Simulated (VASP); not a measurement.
# MgI2 in VASP: single point with PBE

Aim: the single point of MgI2 with PBE.

Everything below comes from runs of VASP 6.6.1. Logs are shortened: lines on timing, memory, paths and dates and some standing lists are left out, and cuts for length are marked.

### 1 The cell of the first run

The cell holds a sheet with vacuum, 3 atoms: a = 4.131 Å, b = 4.131 Å, c = 19.364 Å, α = 90.00°, β = 90.00°, γ = 120.00°.

### 2 Single point, PBE

File INCAR:

```
  ALGO = Normal
  DIPOL = 0.5 0.5 0.500
  EDIFF = 1E-6
  ENCUT = 520
  GGA = PE
  GGA_COMPAT = F
  IDIPOL = 3
  ISIF = 2
  ISMEAR = 0
  LASPH = T
  LCHARG = F
  LDIPOL = T
  LREAL = F
  LWAVE = F
  NBANDS = 15
  NELM = 120
  NELMDL = -8
  PREC = Accurate
  SIGMA = 0.03
```

File KPOINTS:

```
k-points
0
Gamma
  12 12 1
```

File POSCAR:

```
MgI2
1.0
    4.1313873082      0.0000000000      0.0000000000
   -2.0656936541      3.5778863617      0.0000000000
    0.0000000000      0.0000000000     19.3640683178
I Mg
2 1
Direct
    0.3333333333      0.6666666667      0.4131363239
    0.6666666667      0.3333333333      0.5868636761
    0.0000000000      0.0000000000      0.5000000000
```

Potentials or basis: VASP PAW PBE potentials, release 64 (I, Mg).

Command:

```bash
> cat potpaw_PBE.64/I/POTCAR potpaw_PBE.64/Mg/POTCAR > POTCAR
> mpirun -np 1 vasp_std > vasp.out
```

OUTCAR:

```text
EDIFF = 1E-6
   ENCUT = 520
   GGA = PE
   ISIF = 2
   ISMEAR = 0
   LASPH = T
   LREAL = F
   NELM = 120
   NELMDL = -8
   PREC = Accurate

 ion  position               nearest neighbor table
   1  0.333  0.667  0.413-   3 2.92   3 2.92   3 2.92
   2  0.667  0.333  0.587-   3 2.92   3 2.92   3 2.92
   3  0.000  0.000  0.500-   1 2.92   2 2.92   1 2.92   2 2.92   2 2.92   1 2.92

  LATTYP: Found a hexagonal cell.
 ALAT       =     4.1313873082
 C/A-ratio  =     4.6870619657

  Lattice vectors:

 A1 = (   4.1313873082,   0.0000000000,   0.0000000000)
 A2 = (  -2.0656936541,   3.5778863617,   0.0000000000)
 A3 = (   0.0000000000,   0.0000000000,  19.3640683178)

Analysis of symmetry for initial positions (statically):
=====================================================================
 Subroutine PRICEL returns:
 Original cell was already a primitive cell.

 Routine SETGRP: Setting up the symmetry group for a
 hexagonal supercell.

 Subroutine GETGRP returns: Found 12 space group operations
 (whereof 12 operations were pure point group operations)
 out of a pool of 24 trial point group operations.

The static configuration has the point symmetry D_3d.

Analysis of symmetry for dynamics (positions and initial velocities):
=====================================================================
 Subroutine PRICEL returns:
 Original cell was already a primitive cell.

 Routine SETGRP: Setting up the symmetry group for a
 hexagonal supercell.

 Subroutine GETGRP returns: Found 12 space group operations
 (whereof 12 operations were pure point group operations)
 out of a pool of 24 trial point group operations.

The dynamic configuration has the point symmetry D_3d.

 Subroutine INISYM returns: Found 12 space group operations
 (whereof 12 operations are pure point group operations),
 and found     1 'primitive' translations

----------------------------------------------------------------------------------------

                                     Primitive cell

  volume of cell :     286.2326

  direct lattice vectors                    reciprocal lattice vectors
     4.131387308  0.000000000  0.000000000     0.242049444  0.139747312  0.000000000
    -2.065693654  3.577886362  0.000000000     0.000000000  0.279494623  0.000000000
     0.000000000  0.000000000 19.364068318     0.000000000  0.000000000  0.051642040

  length of vectors
     4.131387308  4.131387308 19.364068318     0.279494623  0.279494623  0.051642040

  position of ions in fractional coordinates (direct lattice)
[... 93 lines left out ...]
   IMIX   =      4    mixing-type and parameters
     AMIX     =   0.40;   BMIX     =  1.00
     AMIX_MAG =   1.60;   BMIX_MAG =  1.00
  volume/ion in A,a.u.               =      95.41       643.86
  Fermi-wavevector in a.u.,A,eV,Ry     =   0.625953  1.182880  5.330998  0.391817
  Thomas-Fermi vector in A             =   1.687038
   LORBIT       =      0    0 simple, 1 ext, 2 COOP (PROOUT), +10 PAW based schemes
   GGA     = PE    functional components
   LHFCALC =     F    Hartree Fock is set to
   AEXX    =    0.0000 exact exchange contribution
   IVDW    =     0    specifies the selected vdW correction
   LEPSILON=     F    determine dielectric tensor
   LRPA    =     F    only Hartree local field effects (RPA)
 non-spin polarized calculation
 Gauss-broadening in eV      SIGMA  =   0.03
  energy-cutoff  :      520.00
  volume of cell :      286.23
 maximum number of plane-waves:      7783
 NGX is ok and might be reduce to    32

 number of electron      16.0000002 magnetization

 dipolmoment           0.000000      0.000000      0.000000 electrons x Angstroem

 Free energy of the ion-electron system (eV)
  ---------------------------------------------------
  ext. energy  EPLUGINS =         0.00000000
  ---------------------------------------------------
  free energy    TOTEN  =        -7.72159109 eV

  energy without entropy =       -7.72159109  energy(sigma->0) =       -7.72159109

 E-fermi :  -3.1367     XC(G=0):  -3.3954

 val. band max:       -3.2689560579   @ k =   0.0000   0.0000   0.0000
 cond. band min:       0.3539947325   @ k =   0.5000  -0.0000   0.0000
 fundamental gap:      3.6229507904
 Fermi energy:        -3.1367067942

 k-point     1 :       0.0000    0.0000    0.0000
  band No.  band energies     occupation
      1     -15.1945      2.00000
      2     -14.6717      2.00000
      3      -6.3442      2.00000
      4      -4.0124      2.00000
      5      -3.5408      2.00000
      6      -3.5408      2.00000
      7      -3.2690      2.00000
      8      -3.2690      2.00000
      9       0.8049      0.00000
     10       1.6663      0.00000
     11       2.7069      0.00000
     12       2.7372      0.00000
     13       3.4825      0.00000
     14       3.4825      0.00000
[... 311 lines left out ...]
      2     -14.3718      2.00000
      3      -6.4353      2.00000
      4      -5.7488      2.00000
      5      -5.7488      2.00000
      6      -5.2620      2.00000
      7      -4.0885      2.00000
      8      -4.0885      2.00000
      9       1.1352      0.00000
     10       3.1110      0.00000
     11       3.1110      0.00000
     12       4.7401      0.00000
     13       4.7645      0.00000
     14       5.1379      0.00000
     15       5.1379      0.00000

------------------------ aborting loop because EDIFF is reached ----------------------------------------

 vacuum level on the upper side and lower side of the slab       (xc-potential included)        -0.123        -0.123

  FORCE on cell =-STRESS in cart. coord.  units (eV):
  Direction    XX          YY          ZZ          XY          YZ          ZX
  --------------------------------------------------------------------------------------
  -------------------------------------------------------------------------------------
  Total        0.7336880      0.7336880      0.2506836      0.0000000      0.0000000      0.0000000
  in kB        4.1067944      4.1067944      1.4031933      0.0000000      0.0000000      0.0000000
  external PRESSURE =       3.2055941 kB  Pullay stress =       0.0000000 kB

 VOLUME and BASIS-vectors are now :
 -----------------------------------------------------------------------------
  energy-cutoff  :      520.00
  volume of cell :      286.23
      direct lattice vectors                 reciprocal lattice vectors
     4.131387308  0.000000000  0.000000000     0.242049444  0.139747312  0.000000000
    -2.065693654  3.577886362  0.000000000     0.000000000  0.279494623  0.000000000
     0.000000000  0.000000000 19.364068318     0.000000000  0.000000000  0.051642040

 POSITION                                       TOTAL-FORCE (eV/Angst)
 -----------------------------------------------------------------------------------
     -0.00000      2.38526      8.00000         0.000000     -0.000000     -0.075286
      2.06569      1.19263     11.36407        -0.000000      0.000000      0.075286
      0.00000      0.00000      9.68203         0.000000      0.000000      0.000000
 -----------------------------------------------------------------------------------
    total drift:                                0.000000     -0.000000     -0.000000

  FREE ENERGIE OF THE ION-ELECTRON SYSTEM (eV)
  ---------------------------------------------------
  free  energy   TOTEN  =        -7.7215910904 eV

  energy  without entropy=       -7.7215910904  energy(sigma->0) =       -7.72159109

 vacuum level on the upper side and lower side of the slab         2.995         2.995
```

stdout:

```text
POSCAR found type information on POSCAR I Mg
 POSCAR found :  2 types and       3 ions
 scaLAPACK will be used
 LDA part: xc-table for (Slater+PW92), standard interpolation
 POSCAR, INCAR and KPOINTS ok, starting setup
 FFT: planning ... GRIDC
 FFT: planning ... GRID_SOFT
 FFT: planning ... GRID
 WAVECAR not read
 entering main loop
```

Run time: 2.2 min. Hardware: 1 thread of Intel Xeon 8259CL, shared host; peak memory 0.42 GiB.

Results:

| Item | Value |
| --- | --- |
| Free energy | -7.7216 eV |
| Largest force | 0.075 eV/Å |
| Band gap on the k mesh | 3.62 eV (least direct gap 4.07 eV) |

Forces on the atoms (eV/Å):
```
I    0.000  0.000 -0.075
I    0.000  0.000  0.075
Mg   0.000  0.000  0.000
```

Caveat: spin-orbit coupling is left out, which moves the levels of the heavy elements.
